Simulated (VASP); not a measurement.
# HfO2 (Fm-3m) in VASP: further runs

Runs on HfO2. Level: r2SCAN. Tasks: single point, relaxation of cell and atoms.

Program: VASP 6.6.1. These are calculated values, not measurements. Logs are shortened: lines on timing, memory, paths and dates and some standing lists are left out, and cuts for length are marked.

### Step 1. The cell of the first run

Symmetry: Fm-3m, No. 225, cubic system. The conventional cell has a = 5.059 Å, b = 5.059 Å, c = 5.059 Å, α = 90.00°, β = 90.00°, γ = 90.00°. Hf (site symmetry m-3m) has 8 O at 2.19 Å within 2.9 Å. Within 2.9 Å of O (site symmetry -43m) lie 4 Hf at 2.19 Å and 6 O at 2.53 Å.

### Step 2. Single point, r2SCAN

Input file POSCAR:

```
HfO2
1.0
    0.0000000000      2.5294413038      2.5294413038
    2.5294413038      0.0000000000      2.5294413038
    2.5294413038      2.5294413038      0.0000000000
Hf O
1 2
Direct
    0.0000000000      0.0000000000      0.0000000000
    0.2500000000      0.2500000000      0.2500000000
    0.7500000000      0.7500000000      0.7500000000
```

Input file INCAR.step1:

```
SYSTEM = HfO2
PREC = Accurate
ENCUT = 660
ISMEAR = 0
SIGMA = 0.02
LREAL = .FALSE.
LASPH = .TRUE.
NELM = 120
NBANDS = 18
GGA = PE
ALGO = Normal
EDIFF = 1E-5
LWAVE = .TRUE.
LCHARG = .FALSE.
GGA_COMPAT = .FALSE.
```

Input file INCAR.step2:

```
SYSTEM = HfO2
PREC = Accurate
ENCUT = 660
EDIFF = 1E-6
ISMEAR = 0
SIGMA = 0.02
LREAL = .FALSE.
LASPH = .TRUE.
NELM = 120
ALGO = Normal
ISIF = 2
LWAVE = .FALSE.
LCHARG = .FALSE.
METAGGA = R2SCAN
LMIXTAU = .TRUE.
NBANDS = 18
ISTART = 1
GGA_COMPAT = .FALSE.
```

Input file KPOINTS:

```
regular mesh
0
G
  8 8 8
  0 0 0
```

Potentials or basis: VASP PAW PBE potentials, release 64 (Hf_pv, O).

Started as:

```
> cat potpaw_PBE.64/Hf_pv/POTCAR potpaw_PBE.64/O/POTCAR > POTCAR
> cp INCAR.step1 INCAR
> mpirun -np 1 vasp_std > vasp.out
> cp INCAR.step2 INCAR
> mpirun -np 1 vasp_std > vasp.out
```

OUTCAR:

```text
SYSTEM = HfO2
   PREC = Accurate
   ENCUT = 660
   EDIFF = 1E-6
   ISMEAR = 0
   LREAL = .FALSE.
   LASPH = .TRUE.
   NELM = 120
   ISIF = 2
   METAGGA = R2SCAN
   ISTART = 1

 ion  position               nearest neighbor table
   1  0.000  0.000  0.000-   3 2.19   3 2.19   3 2.19   2 2.19   2 2.19   2 2.19   3 2.19   2 2.19

   2  0.250  0.250  0.250-   1 2.19   1 2.19   1 2.19   1 2.19
   3  0.750  0.750  0.750-   1 2.19   1 2.19   1 2.19   1 2.19

  LATTYP: Found a face centered cubic cell.
 ALAT       =     5.0588826076

  Lattice vectors:

 A1 = (   0.0000000000,   2.5294413038,   2.5294413038)
 A2 = (   2.5294413038,   0.0000000000,   2.5294413038)
 A3 = (   2.5294413038,   2.5294413038,   0.0000000000)

Analysis of symmetry for initial positions (statically):
=====================================================================
 Subroutine PRICEL returns:
 Original cell was already a primitive cell.

 Routine SETGRP: Setting up the symmetry group for a
 face centered cubic supercell.

 Subroutine GETGRP returns: Found 48 space group operations
 (whereof 48 operations were pure point group operations)
 out of a pool of 48 trial point group operations.

The static configuration has the point symmetry O_h .

Analysis of symmetry for dynamics (positions and initial velocities):
=====================================================================
 Subroutine PRICEL returns:
 Original cell was already a primitive cell.

 Routine SETGRP: Setting up the symmetry group for a
 face centered cubic supercell.

 Subroutine GETGRP returns: Found 48 space group operations
 (whereof 48 operations were pure point group operations)
 out of a pool of 48 trial point group operations.

The dynamic configuration has the point symmetry O_h .

 Subroutine INISYM returns: Found 48 space group operations
 (whereof 48 operations are pure point group operations),
 and found     1 'primitive' translations

----------------------------------------------------------------------------------------

                                     Primitive cell

  volume of cell :      32.3671

  direct lattice vectors                    reciprocal lattice vectors
     0.000000000  2.529441304  2.529441304    -0.197672110  0.197672110  0.197672110
     2.529441304  0.000000000  2.529441304     0.197672110 -0.197672110  0.197672110
     2.529441304  2.529441304  0.000000000     0.197672110  0.197672110 -0.197672110

  length of vectors
[... 79 lines left out ...]
   LNONCOLLINEAR =      F non collinear calculations
   LSORBIT =      F    spin-orbit coupling
   LASPH  =      T    aspherical Exc in radial PAW
   ENCUT  =  660.0 eV  48.51 Ry    6.96 a.u.   7.49  7.49  7.49*2*pi/ulx,y,z
   NELM   =    120;   NELMIN=  2; NELMDL=  0     # of ELM steps
   EDIFF  = 0.1E-05   stopping-criterion for ELM
   LREAL  =      F    real-space projection
   EDIFFG = 0.1E-04   stopping-criterion for IOM
   NSW    =      0    number of steps for IOM
   IBRION =     -1    ionic relax: 0-MD 1-quasi-New 2-CG
   NFREE  =      0    steps in history (QN), initial steepest desc. (CG)
   ISIF   =      2    stress and relaxation
   ISYM   =      2    0-nonsym 1-usesym 2-fastsym
   POTIM  = 0.5000    time-step for ionic-motion
   TEBEG  =    0.0;   TEEND  =   0.0 temperature during run
   PSTRESS=    0.0 pullay stress
   NELECT =      22.0000    total number of electrons
   NUPDOWN=      -1.0000    fix difference up-down
   EMIN   =  10.00;   EMAX   =-10.00  energy-range for DOS
   EFERMI =   0.00;   METHOD = LEGACY
   ISMEAR =     0;   SIGMA  =   0.02  broadening in eV -4-tet -1-fermi 0-gaus
   EFERMI_NEDOS =   21; number of points for ismear=-14 and -15
   IALGO  =     38    algorithm
   IMIX   =      4    mixing-type and parameters
     AMIX     =   0.40;   BMIX     =  1.00
     AMIX_MAG =   1.60;   BMIX_MAG =  1.00
  volume/ion in A,a.u.               =      10.79        72.81
  Fermi-wavevector in a.u.,A,eV,Ry     =   1.439399  2.720069 28.189486  2.071869
  Thomas-Fermi vector in A             =   2.558259
   LORBIT       =      0    0 simple, 1 ext, 2 COOP (PROOUT), +10 PAW based schemes
   METAGGA = R2SCAN    functional components
   LHFCALC =     F    Hartree Fock is set to
   AEXX    =    0.0000 exact exchange contribution
   IVDW    =     0    specifies the selected vdW correction
   LEPSILON=     F    determine dielectric tensor
   LRPA    =     F    only Hartree local field effects (RPA)
 non-spin polarized calculation
 Gauss-broadening in eV      SIGMA  =   0.02
  energy-cutoff  :      660.00
  volume of cell :       32.37
 maximum number of plane-waves:      1283
 NGX is ok and might be reduce to    30
   NGX = 15   NGY = 15   NGZ = 15

 number of electron      21.9999998 magnetization

 Free energy of the ion-electron system (eV)
  ---------------------------------------------------
  ext. energy  EPLUGINS =         0.00000000
  ---------------------------------------------------
  free energy    TOTEN  =       -68.55998528 eV

  energy without entropy =      -68.55998528  energy(sigma->0) =      -68.55998528

 E-fermi :   4.1394     XC(G=0): -12.6157

 val. band max:        3.9620453057   @ k =   0.5000   0.5000   0.0000
 cond. band min:       8.2793548517   @ k =   0.5000   0.5000   0.0000
 fundamental gap:      4.3173095459
 Fermi energy:         4.1394212408

 k-point     1 :       0.0000    0.0000    0.0000
  band No.  band energies     occupation
      1     -26.6618      2.00000
      2     -26.6618      2.00000
      3     -26.6618      2.00000
      4     -15.8054      2.00000
      5     -12.7723      2.00000
      6      -1.5189      2.00000
[... 481 lines left out ...]
      5     -13.6584      2.00000
      6      -0.9808      2.00000
[... 10 lines left out ...]
     17      15.5744      0.00000
     18      16.6628      0.00000

 [... further k-points ...]
[... 5 lines left out ...]
  --------------------------------------------------------------------------------------
  -------------------------------------------------------------------------------------
  Total       -0.8856514     -0.8856514     -0.8856514      0.0000000      0.0000000     -0.0000000
  in kB      -43.8399009    -43.8399009    -43.8399009      0.0000000      0.0000000     -0.0000000
  external PRESSURE =     -43.8399009 kB  Pullay stress =       0.0000000 kB

 VOLUME and BASIS-vectors are now :
 -----------------------------------------------------------------------------
  energy-cutoff  :      660.00
  volume of cell :       32.37
      direct lattice vectors                 reciprocal lattice vectors
     0.000000000  2.529441304  2.529441304    -0.197672110  0.197672110  0.197672110
     2.529441304  0.000000000  2.529441304     0.197672110 -0.197672110  0.197672110
     2.529441304  2.529441304  0.000000000     0.197672110  0.197672110 -0.197672110

 POSITION                                       TOTAL-FORCE (eV/Angst)
 -----------------------------------------------------------------------------------
      0.00000      0.00000      0.00000        -0.000000      0.000000     -0.000000
      1.26472      1.26472      1.26472         0.000000      0.000000      0.000000
      3.79416      3.79416      3.79416         0.000000     -0.000000     -0.000000
 -----------------------------------------------------------------------------------
    total drift:                                0.000000     -0.000000      0.000000

  FREE ENERGIE OF THE ION-ELECTRON SYSTEM (eV)
  ---------------------------------------------------
  free  energy   TOTEN  =       -68.5599852776 eV

  energy  without entropy=      -68.5599852776  energy(sigma->0) =      -68.55998528
```

Wall time 2.5 min (1 thread of Intel Xeon 8481C, shared host); peak memory 0.19 GiB.

What came out:

```
Free energy            : -68.5600 eV
Pressure               : -4.4 GPa
Band gap on the k mesh : 4.32 eV
```

Levels at points of the mesh, in eV from the valence-band top:
```tsv
k point	band 8	band 9	band 10	band 11	band 12	band 13	band 14	band 15
(0.00, 0.00, 0.00)	-5.48	-0.64	-0.64	-0.64	4.42	4.42	6.52	11.08
(0.50, 0.00, 0.00)	-3.08	-2.82	-1.90	-1.90	5.13	5.13	7.56	9.64
(0.50, 0.50, 0.00)	-3.59	-1.56	-1.56	0.00	4.32	6.05	7.24	8.73
```

Caveat: the cell stands under tension; the PAW data sets were made with another functional, which shifts forces and pressure a little; spin-orbit coupling is left out, which moves the levels of the heavy elements. A k mesh can miss the band edges.

[end of part 1 of 2]
